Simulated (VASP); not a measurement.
Here is a VASP 6.6.1 calculation.

File INCAR:

```
ALGO = Normal
EDIFF = 1E-6
EDIFFG = -0.008
ENCUT = 520
GGA = PS
IBRION = 2
ISIF = 2
ISMEAR = 0
LASPH = True
LCHARG = False
LREAL = False
LWAVE = False
NELM = 60
NSW = 60
PREC = Accurate
SIGMA = 0.1
```

KPOINTS

```
k-points
0
Gamma
  16 16 8
```

Contents of POSCAR:

```
FeSi2
1.0
    2.6495187572      0.0000000000      0.0000000000
    0.0000000000      2.6495187572      0.0000000000
    0.0000000000      0.0000000000      5.0552987483
Fe Si
1 2
Direct
    0.0000000000      0.0000000000      0.0000000000
    0.5000000000      0.5000000000      0.2719321965
    0.5000000000      0.5000000000      0.7280678035
```

Potentials or basis: VASP PAW PBE potentials, release 64 (Fe, Si).

Launch:

```sh
$ cat potpaw_PBE.64/Fe/POTCAR potpaw_PBE.64/Si/POTCAR > POTCAR
$ mpirun -np 1 vasp_std > vasp.out
```

Task: What does it give for the band gap on the k mesh?

Result: Zero (bands 8 and 9 overlap by 0.41 eV).

Task: Predict the energy gained by relaxing.

Result: 0.2 meV/atom.

Stress tensor (GPa, compression positive):
```
6.37 0.00 0.00
0.00 6.37 0.00
0.00 0.00 7.99
```

Caveat: the cell differs from its parent crystal (equal strain along all axes, cell held: -1.0 %); the PAW data sets were made with another functional, which shifts forces and pressure a little; the run has no spin polarisation. Spin polarisation is off, so any magnetic state and its effect on volume and gap are missing.

The PBEsol relaxation behind this (3 atoms in its input) took 3.1 min on one MPI rank of virtual AMD Turin. The host was shared with other jobs, which can slow a run.
